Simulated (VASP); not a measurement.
Input of a VASP 6.6.1 run:

Contents of INCAR:

```
SYSTEM = Sb
PREC = Accurate ; ENCUT = 400
EDIFF = 1E-6 ; ISMEAR = 0
SIGMA = 0.03 ; LREAL = .FALSE.
LASPH = .TRUE. ; NELM = 120
ALGO = Normal ; ISIF = 2
LWAVE = .FALSE. ; LCHARG = .FALSE.
LDIPOL = .TRUE. ; IDIPOL = 3
DIPOL = 0.5 0.5 0.289 ; GGA = PE
IVDW = 12 ; NBANDS = 22
GGA_COMPAT = .FALSE. ; NELMDL = -8
```

File KPOINTS:

```
Automatic mesh
0
G
  12 12 1
  0 0 0
```

File POSCAR:

```
Sb
1.0
    4.0684997047      0.0000000000      0.0000000000
   -2.0342498523      3.5234240995      0.0000000000
    0.0000000000      0.0000000000     27.1000000030
Sb
2
Direct
    0.3333333333      0.6666666667      0.2583030158
    0.6666666667      0.3333333333      0.3191877591
```

Potentials or basis: VASP PAW PBE potentials, release 64 (Sb_d_GW).

The run is started by

```sh
$ cat potpaw_PBE.64/Sb_d_GW/POTCAR > POTCAR
$ mpirun -np 1 vasp_std > vasp.out
```

Problem. Predict the largest force.

Solution. 0.003 eV/Å.

Problem. Estimate the dispersion energy per atom.

Solution. -0.237 eV.

Problem. Estimate the band gap on the k mesh.

Solution. 1.18 eV (least direct gap 1.66 eV).

Forces on the atoms (eV/Å):
```
Sb   0.000  0.000 -0.003
Sb   0.000  0.000  0.003
```

Caveat: spin-orbit coupling is left out, which moves the levels of the heavy elements.

The PBE+D3(BJ) single point behind this (2 atoms in its input) took 1.8 min on one MPI rank of Intel Xeon 6975P-C (Granite Rapids). The host was shared with other jobs.
